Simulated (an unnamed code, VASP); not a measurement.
Na4H in VASP and in the unnamed code

```
CELL_PARAMETERS angstrom
7.26651 0.00000 0.00000
-2.42217 6.85093 0.00000
0.00000 0.00000 20.96654
ATOMIC_POSITIONS crystal
Na 0.25000 0.25000 0.19078
Na 0.25000 0.75000 0.19078
Na 0.75000 0.25000 0.19078
Na 0.75000 0.75000 0.19078
Na 0.00000 0.00000 0.33227
Na 0.00000 0.50000 0.33227
Na 0.50000 0.00000 0.33227
Na 0.50000 0.50000 0.33227
H 0.11506 0.33333 0.36899
H 0.21827 0.33333 0.36899
```

Alike in both runs: task single point; functional PBE; k mesh 4 × 4 × 1; occupations gaussian, width 0.1 eV; no spin polarisation.

|  | VASP | unnamed code |
| --- | --- | --- |
| version | VASP 6.6.1 | unnamed code |
| potentials or method | VASP PAW PBE potentials, release 64 (Na_pv, H) | scalar-relativistic, plane waves, PAW |
| plane-wave cutoff (eV) | 400 | 420 |
| valence electrons in the cell | 58 | 74 |

```csv
,VASP,unnamed code,unnamed code less VASP
gap on the k mesh at the Fermi level (eV),none,none,-
rms of the force components (eV/Å),0.321,0.318,-0.0027
"work function, face that differs most (eV)",2.91,2.91,-0.001
```

Atom by atom the forces differ by 0.003 eV/Å (rms over components). A gap of «none» marks a metal or a gap that the smearing closes. VASP's potentials hold 58 valence electrons a cell and the unnamed code's 74, so a difference there can come from the potentials and not from the codes.

How long it took:

- unnamed code: 20 s of wall time on 1 thread of an AMD EPYC 7R43 (Zen 3), started by `dft run input.yaml --threads 1 --pin off --max-ram 3072MiB --backend cpu --events-out ev --progress --plain --runs-dir out`.

Each time is that of a single run on a shared host, so it is rough. A run may also have computed things that aren't shown. The unnamed code was a development build.
